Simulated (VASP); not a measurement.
Here is a VASP 6.6.1 calculation.

Contents of POSCAR:

```
Mg
1.0
   -1.4912650000      1.4912650000      1.4474071169
    1.4912650000     -1.4912650000      1.4474071169
    1.4912650000      1.4912650000     -1.4474071169
Mg
1
Direct
    0.0000000000      0.0000000000      0.0000000000
```

The input INCAR.step1:

```
  PREC = Accurate
  ENCUT = 660
  ISMEAR = 1
  SIGMA = 0.1
  LREAL = False
  LASPH = True
  NELM = 120
  NBANDS = 7
  GGA = PE
  ALGO = Normal
  EDIFF = 1E-5
  LWAVE = True
  LCHARG = False
  GGA_COMPAT = False
```

The input INCAR.step2:

```
  PREC = Accurate
  ENCUT = 660
  EDIFF = 1E-6
  ISMEAR = 1
  SIGMA = 0.1
  LREAL = False
  LASPH = True
  NELM = 120
  ALGO = Normal
  ISIF = 2
  LWAVE = False
  LCHARG = False
  METAGGA = R2SCAN
  LMIXTAU = True
  NBANDS = 7
  ISTART = 1
  GGA_COMPAT = False
```

KPOINTS

```
regular mesh
0
Gamma
  16 16 16
```

Potentials or basis: VASP PAW PBE potentials, release 64 (Mg).

Run with:

```sh
$ cat potpaw_PBE.64/Mg/POTCAR > POTCAR
$ cp INCAR.step1 INCAR
$ mpirun -np 1 vasp_std > vasp.out
$ cp INCAR.step2 INCAR
$ mpirun -np 1 vasp_std > vasp.out
```

(1) What does it give for the band gap on the k mesh?

(2) Predict the pressure.

Answers

(1) zero (bands 1 and 2 overlap by 4.85 eV).

(2) 63.4 GPa.

Caveat: the cell stands under pressure; the PAW data sets were made with another functional, which shifts forces and pressure a little.

Time and hardware: the r2SCAN single point behind this took 87 s of wall time on one MPI rank of Intel Xeon 8481C. The host was shared with other jobs.
